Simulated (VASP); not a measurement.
# SbAs: single point with PBE+D3(BJ)

System: SbAs, a slab with vacuum.

```
As Sb
1.0
     3.76900    0.00000    0.00000
    -1.88450    3.26405    0.00000
     0.00000    0.00000   28.00000
As Sb
1 1
Direct
  0.33333 0.66667 0.54070
  0.66667 0.33333 0.45930
```

```yaml
Program: VASP 6.6.1
Task: single point
Functional: PBE
Dispersion: D3(BJ)
Potentials_or_basis: VASP PAW PBE potentials, release 64 (As, Sb)
Cutoff: 400 eV
k_mesh: 9 × 9 × 1
Occupations: gaussian, width 0.02 eV
Spin: no spin polarisation
Dipole_correction: yes
Further_INCAR_settings: ALGO = Normal; EDIFF = 1e-06; NBANDS = 12; NELMDL = -8
```

- Largest force: 2.466 eV/Å
- Band gap on the k mesh: zero (bands 5 and 6 overlap by 1.58 eV)
- Dispersion energy per atom: -0.226 eV

Forces on the atoms (eV/Å):
```
As   0.000  0.000 -2.466
Sb   0.000  0.000  2.466
```

Levels at points of the mesh, in eV from the Fermi level:
```csv
k point,band 1,band 2,band 3,band 4,band 5,band 6,band 7,band 8,band 9,band 10
"(0.00, 0.00, 0.00)",-11.51,-8.95,-2.51,1.12,1.12,1.18,2.85,2.85,3.64,4.21
```

Wall time 73 s on 1 thread of Intel Xeon 8481C, on a shared host, peak memory 0.39 GiB.

Caveat: spin-orbit coupling is left out, which moves the levels of the heavy elements.
